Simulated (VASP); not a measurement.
# CoSi2 (Fm-3m) in VASP: further runs

Runs on CoSi2. Level: r2SCAN. Tasks: relaxation of cell and atoms, single point.

All numbers are computed with VASP 6.6.1; they aren't measurements. Logs are shortened: lines on timing, memory, paths and dates and some standing lists are left out, and cuts for length are marked.

## (1) The cell of the first run

It takes space group Fm-3m (No. 225, cubic). The conventional cell has a = 5.315 Å, b = 5.315 Å, c = 5.315 Å, α = 90.00°, β = 90.00°, γ = 90.00°. Co (site symmetry m-3m) has 8 Si at 2.30 Å within 3.0 Å. Within 3.0 Å of Si (site symmetry -43m) lie 4 Co at 2.30 Å and 6 Si at 2.66 Å.

## (2) Relaxation of cell and atoms, r2SCAN

File POSCAR:

```
CoSi2
1.0
    0.0000000000      2.6573711548      2.6573711548
    2.6573711548      0.0000000000      2.6573711548
    2.6573711548      2.6573711548      0.0000000000
Co Si
1 2
Direct
    0.0000000000      0.0000000000      0.0000000000
    0.2500000000      0.2500000000      0.2500000000
    0.7500000000      0.7500000000      0.7500000000
```

File INCAR.step1:

```
SYSTEM = CoSi2
  PREC = Accurate
  ENCUT = 600
  ISMEAR = 0
  SIGMA = 0.05
  LREAL = .FALSE.
  LASPH = .TRUE.
  NELM = 60
  GGA = PE
  ALGO = Normal
  EDIFF = 1E-4
  LWAVE = .TRUE.
  LCHARG = .FALSE.
```

File INCAR.step2:

```
SYSTEM = CoSi2
  PREC = Accurate
  ENCUT = 600
  EDIFF = 1E-6
  ISMEAR = 0
  SIGMA = 0.05
  LREAL = .FALSE.
  LASPH = .TRUE.
  NELM = 60
  ALGO = Normal
  ISIF = 3
  LWAVE = .FALSE.
  LCHARG = .FALSE.
  METAGGA = R2SCAN
  LMIXTAU = .TRUE.
  IBRION = 2
  NSW = 50
  EDIFFG = -0.01
  ISTART = 1
```

File KPOINTS:

```
regular mesh
0
G
  14 14 14
  0 0 0
```

Potentials or basis: VASP PAW PBE potentials, release 64 (Co, Si).

Command:

```bash
$ cat potpaw_PBE.64/Co/POTCAR potpaw_PBE.64/Si/POTCAR > POTCAR
$ cp INCAR.step1 INCAR
$ mpirun -np 1 vasp_std > vasp.out
$ cp INCAR.step2 INCAR
$ mpirun -np 1 vasp_std > vasp.out
```

OUTCAR:

```text
SYSTEM = CoSi2
   PREC = Accurate
   ENCUT = 600
   EDIFF = 1E-6
   ISMEAR = 0
   LREAL = .FALSE.
   LASPH = .TRUE.
   NELM = 60
   ISIF = 3
   METAGGA = R2SCAN
   IBRION = 2
   NSW = 50
   EDIFFG = -0.01
   ISTART = 1

 ion  position               nearest neighbor table
   1  0.000  0.000  0.000-   3 2.30   3 2.30   3 2.30   2 2.30   3 2.30   2 2.30   2 2.30   2 2.30

   2  0.250  0.250  0.250-   1 2.30   1 2.30   1 2.30   1 2.30   3 2.66   3 2.66   3 2.66   3 2.66
                             3 2.66   3 2.66
   3  0.750  0.750  0.750-   1 2.30   1 2.30   1 2.30   1 2.30   2 2.66   2 2.66   2 2.66   2 2.66
                             2 2.66   2 2.66

  LATTYP: Found a face centered cubic cell.
 ALAT       =     5.3147423096

  Lattice vectors:

 A1 = (   0.0000000000,   2.6573711548,   2.6573711548)
 A2 = (   2.6573711548,   0.0000000000,   2.6573711548)
 A3 = (   2.6573711548,   2.6573711548,   0.0000000000)

Analysis of symmetry for initial positions (statically):
=====================================================================
 Subroutine PRICEL returns:
 Original cell was already a primitive cell.

 Routine SETGRP: Setting up the symmetry group for a
 face centered cubic supercell.

 Subroutine GETGRP returns: Found 48 space group operations
 (whereof 48 operations were pure point group operations)
 out of a pool of 48 trial point group operations.

The static configuration has the point symmetry O_h .

Analysis of symmetry for dynamics (positions and initial velocities):
=====================================================================
 Subroutine PRICEL returns:
 Original cell was already a primitive cell.

 Routine SETGRP: Setting up the symmetry group for a
 face centered cubic supercell.

 Subroutine GETGRP returns: Found 48 space group operations
 (whereof 48 operations were pure point group operations)
 out of a pool of 48 trial point group operations.

The dynamic configuration has the point symmetry O_h .

 Subroutine INISYM returns: Found 48 space group operations
 (whereof 48 operations are pure point group operations),
 and found     1 'primitive' translations

----------------------------------------------------------------------------------------

                                     Primitive cell

  volume of cell :      37.5307

  direct lattice vectors                    reciprocal lattice vectors
     0.000000000  2.657371155  2.657371155    -0.188155877  0.188155877  0.188155877
     2.657371155  0.000000000  2.657371155     0.188155877 -0.188155877  0.188155877
     2.657371155  2.657371155  0.000000000     0.188155877  0.188155877 -0.188155877

  length of vectors
     3.758090327  3.758090327  3.758090327     0.325895539  0.325895539  0.325895539

  position of ions in fractional coordinates (direct lattice)
     0.000000000  0.000000000  0.000000000
     0.250000000  0.250000000  0.250000000
     0.750000000  0.750000000  0.750000000

  ion indices of the primitive-cell ions
   primitive index   ion index
                 1           1
                 2           2
                 3           3

----------------------------------------------------------------------------------------

 KPOINTS: regular mesh

Automatic generation of k-mesh.
 Grid dimensions read from file:
 generate k-points for:   14   14   14

 Generating k-lattice:

  Cartesian coordinates                     Fractional coordinates (reciprocal lattice)
    -0.013439705  0.013439705  0.013439705     0.071428571  0.000000000  0.000000000
     0.013439705 -0.013439705  0.013439705     0.000000000  0.071428571  0.000000000
     0.013439705  0.013439705 -0.013439705     0.000000000  0.000000000  0.071428571

  Length of vectors
     0.023278253  0.023278253  0.023278253

  Shift w.r.t. Gamma in fractional coordinates (k-lattice)
     0.000000000  0.000000000  0.000000000

 Subroutine IBZKPT returns following result:
 ===========================================

 Found    104 irreducible k-points:

 Following reciprocal coordinates:
            Coordinates               Weight
  0.000000  0.000000  0.000000      1.000000
  0.071429  0.000000  0.000000      8.000000
  0.142857  0.000000  0.000000      8.000000
  0.214286  0.000000  0.000000      8.000000
  0.285714  0.000000  0.000000      8.000000
  0.357143  0.000000  0.000000      8.000000
[... 16 lines left out ...]
  0.214286  0.142857  0.000000     24.000000
  0.285714  0.142857  0.000000     24.000000
 [... further k-points ...]
   k-points           NKPTS =    104   k-points in BZ     NKDIM =    104   number of bands    NBANDS=     12
   number of dos      NEDOS =    301   number of ions     NIONS =      3
   total plane-waves  NPLWV =  27000
   dimension x,y,z NGX =    30 NGY =   30 NGZ =   30
   dimension x,y,z NGXF=    60 NGYF=   60 NGZF=   60
   ions per type =               1   2
   NGX,Y,Z   is equivalent  to a cutoff of  13.27, 13.27, 13.27 a.u.
   NGXF,Y,Z  is equivalent  to a cutoff of  26.54, 26.54, 26.54 a.u.
 SYSTEM =  CoSi2
   PREC   = accura    normal or accurate (medium, high low for compatibility)
   ISTART =      1    job   : 0-new  1-cont  2-samecut
   ICHARG =      0    charge: 1-file 2-atom 10-const
   ISPIN  =      1    spin polarized calculation?
   LNONCOLLINEAR =      F non collinear calculations
   LSORBIT =      F    spin-orbit coupling
   LASPH  =      T    aspherical Exc in radial PAW
   ENCUT  =  600.0 eV  44.10 Ry    6.64 a.u.   7.51  7.51  7.51*2*pi/ulx,y,z
   NELM   =     60;   NELMIN=  2; NELMDL=  0     # of ELM steps
   EDIFF  = 0.1E-05   stopping-criterion for ELM
   LREAL  =      F    real-space projection
   EDIFFG = -.1E-01   stopping-criterion for IOM
   NSW    =     50    number of steps for IOM
   IBRION =      2    ionic relax: 0-MD 1-quasi-New 2-CG
   NFREE  =      1    steps in history (QN), initial steepest desc. (CG)
   ISIF   =      3    stress and relaxation
   ISYM   =      2    0-nonsym 1-usesym 2-fastsym
   POTIM  = 0.5000    time-step for ionic-motion
   TEBEG  =    0.0;   TEEND  =   0.0 temperature during run
   PSTRESS=    0.0 pullay stress
   NELECT =      17.0000    total number of electrons
   NUPDOWN=      -1.0000    fix difference up-down
   EMIN   =  10.00;   EMAX   =-10.00  energy-range for DOS
   EFERMI =   0.00;   METHOD = LEGACY
   ISMEAR =     0;   SIGMA  =   0.05  broadening in eV -4-tet -1-fermi 0-gaus
   EFERMI_NEDOS =   21; number of points for ismear=-14 and -15
   IALGO  =     38    algorithm
   IMIX   =      4    mixing-type and parameters
     AMIX     =   0.40;   BMIX     =  1.00
     AMIX_MAG =   1.60;   BMIX_MAG =  1.00
  volume/ion in A,a.u.               =      12.51        84.42
  Fermi-wavevector in a.u.,A,eV,Ry     =   1.257271  2.375898 21.507145  1.580731
  Thomas-Fermi vector in A             =   2.390938
   LORBIT       =      0    0 simple, 1 ext, 2 COOP (PROOUT), +10 PAW based schemes
   METAGGA = R2SCAN    functional components
   LHFCALC =     F    Hartree Fock is set to
   AEXX    =    0.0000 exact exchange contribution
   IVDW    =     0    specifies the selected vdW correction
   LEPSILON=     F    determine dielectric tensor
   LRPA    =     F    only Hartree local field effects (RPA)
 conjugate gradient relaxation of ions
 non-spin polarized calculation
 Gauss-broadening in eV      SIGMA  =   0.05
  energy-cutoff  :      600.00
  volume of cell :       37.53
 maximum number of plane-waves:      1275
   NGX = 15   NGY = 15   NGZ = 15

 number of electron      17.0000001 magnetization

 Free energy of the ion-electron system (eV)
  ---------------------------------------------------
  ext. energy  EPLUGINS =         0.00000000
  ---------------------------------------------------
  free energy    TOTEN  =       -32.00928646 eV

  energy without entropy =      -32.00765297  energy(sigma->0) =      -32.00846972

 E-fermi :  10.3262     XC(G=0): -12.6581

 val. band max:       10.3206671130   @ k =  -0.2857   0.2143   0.0714
 cond. band min:      10.3325874614   @ k =   0.3571   0.0714   0.0000
 fundamental gap:      0.0119203484
 Fermi energy:        10.3261757800

 k-point     1 :       0.0000    0.0000    0.0000
  band No.  band energies     occupation
      1      -3.6589      2.00000
      2       5.9486      2.00000
      3       5.9486      2.00000
      4       5.9486      2.00000
      5       8.2187      2.00000
      6       8.2187      2.00000
      7      11.8138      0.00000
      8      13.9155      0.00000
      9      13.9155      0.00000
     10      14.0345      0.00000
     11      14.0345      0.00000
     12      14.0345      0.00000

 k-point     2 :       0.0714    0.0000    0.0000
  band No.  band energies     occupation
      1      -3.5758      2.00000
      2       5.7571      2.00000
      3       5.9786      2.00000
      4       5.9787      2.00000
      5       8.1938      2.00000
      6       8.1938      2.00000
      7      11.7899      0.00000
      8      12.7139      0.00000
      9      13.2835      0.00000
     10      13.2835      0.00000
     11      14.6936      0.00000
     12      14.6936      0.00000

 k-point     3 :       0.1429    0.0000    0.0000
  band No.  band energies     occupation
      1      -3.3274      2.00000
      2       5.2225      2.00000
      3       6.0633      2.00000
      4       6.0633      2.00000
      5       8.1345      2.00000
      6       8.1345      2.00000
      7      10.9463      0.00000
      8      12.6083      0.00000
      9      12.6132      0.00000
     10      12.6132      0.00000
     11      15.0816      0.00000
     12      15.0816      0.00000

 k-point     4 :       0.2143    0.0000    0.0000
  band No.  band energies     occupation
      1      -2.9174      2.00000
      2       4.4248      2.00000
      3       6.1847      2.00000
      4       6.1847      2.00000
      5       8.0821      2.00000
      6       8.0821      2.00000
      7       9.8857      2.00000
      8      11.9278      0.00000
      9      11.9278      0.00000
     10      13.0148      0.00000
     11      14.7339      0.00000
     12      14.7339      0.00000

 k-point     5 :       0.2857    0.0000    0.0000
  band No.  band energies     occupation
      1      -2.3523      2.00000
      2       3.4469      2.00000
      3       6.3112      2.00000
      4       6.3112      2.00000
      5       8.0930      2.00000
      6       8.0930      2.00000
      7       9.0548      2.00000
      8      11.2314      0.00000
      9      11.2314      0.00000
     10      13.3733      0.00000
     11      14.3873      0.00000
     12      14.3873      0.00000
[... 228 lines left out ...]
      1      -3.4376      2.00000
      2       5.5027      2.00000
      3       5.9428      2.00000
      4       6.0661      2.00000
      5       8.0915      2.00000
      6       8.2183      2.00000
      7      11.6065      0.00000
      8      11.8586      0.00000
      9      12.8018      0.00000
     10      13.7303      0.00000
     11      14.0764      0.00000
     12      15.5839      0.00000

 k-point    22 :       0.1429    0.1429    0.0000
  band No.  band energies     occupation
      1      -3.2170      2.00000
      2       5.3384      2.00000
      3       5.9667      2.00000
      4       5.9667      2.00000
      5       7.7950      2.00000
      6       8.3315      2.00000
      7      11.4656      0.00000
      8      11.4656      0.00000
      9      11.9961      0.00000
     10      12.2741      0.00000
     11      14.5438      0.00000
     12      15.1644      0.00000

 k-point    23 :       0.2143    0.1429    0.0000
  band No.  band energies     occupation
      1      -2.9159      2.00000
      2       4.8896      2.00000
      3       6.0048      2.00000
      4       6.0538      2.00000
      5       7.5606      2.00000
      6       8.3737      2.00000
      7      10.4371      0.00171
      8      10.9384      0.00000
      9      11.6698      0.00000
     10      12.3476      0.00000
     11      14.4390      0.00000
     12      15.5256      0.00000

 k-point    24 :       0.2857    0.1429    0.0000
  band No.  band energies     occupation
      1      -2.4563      2.00000
      2       4.1536      2.00000
      3       6.0861      2.00000
      4       6.1812      2.00000
      5       7.3541      2.00000
      6       8.4187      2.00000
      7       9.3921      2.00000
      8      10.4432      0.00093
      9      11.1322      0.00000
     10      12.6551      0.00000
     11      14.8553      0.00000
     12      15.7269      0.00000

 [... further k-points ...]

------------------------ aborting loop because EDIFF is reached ----------------------------------------

  FORCE on cell =-STRESS in cart. coord.  units (eV):
  Direction    XX          YY          ZZ          XY          YZ          ZX
  --------------------------------------------------------------------------------------
  -------------------------------------------------------------------------------------
  Total       -0.0233606     -0.0233606     -0.0233606      0.0000000     -0.0000000     -0.0000000
  in kB       -0.9972568     -0.9972568     -0.9972568      0.0000000     -0.0000000     -0.0000000
  external PRESSURE =      -0.9972568 kB  Pullay stress =       0.0000000 kB

 VOLUME and BASIS-vectors are now :
 -----------------------------------------------------------------------------
  energy-cutoff  :      600.00
  volume of cell :       37.53
      direct lattice vectors                 reciprocal lattice vectors
     0.000000000  2.657371155  2.657371155    -0.188155877  0.188155877  0.188155877
     2.657371155  0.000000000  2.657371155     0.188155877 -0.188155877  0.188155877
     2.657371155  2.657371155  0.000000000     0.188155877  0.188155877 -0.188155877

 POSITION                                       TOTAL-FORCE (eV/Angst)
 -----------------------------------------------------------------------------------
      0.00000      0.00000      0.00000         0.000000     -0.000000      0.000000
      1.32869      1.32869      1.32869         0.000000     -0.000000      0.000000
      3.98606      3.98606      3.98606        -0.000000      0.000000     -0.000000
 -----------------------------------------------------------------------------------
    total drift:                                0.000000     -0.000000     -0.000000

  FREE ENERGIE OF THE ION-ELECTRON SYSTEM (eV)
  ---------------------------------------------------
  free  energy   TOTEN  =       -32.0092864615 eV

  energy  without entropy=      -32.0076529740  energy(sigma->0) =      -32.00846972

 reached required accuracy - stopping structural energy minimisation
```

It took 8 min on 1 thread of Intel Xeon 8259CL, shared host; peak memory 0.22 GiB.

Results:

```yaml
Free_energy: -32.0093 eV
Pressure_after_relaxing: -0.1 GPa
Band_gap_on_the_k_mesh: zero (an odd number of electrons rules out a gap without spin polarisation)
```

Final structure:
```yaml
crystal:
  lattice:
    - [0.00000, 2.65737, 2.65737]
    - [2.65737, 0.00000, 2.65737]
    - [2.65737, 2.65737, 0.00000]
  atoms:
    - { symbol: Co, position: [0.00000, 0.00000, 0.00000] }
    - { symbol: Si, position: [0.25000, 0.25000, 0.25000] }
    - { symbol: Si, position: [0.75000, 0.75000, 0.75000] }
```

Caveat: the relaxation stopped at its first step, so nothing moved; the PAW data sets were made with another functional, which shifts forces and pressure a little; the run has no spin polarisation.

[end of part 1 of 2]
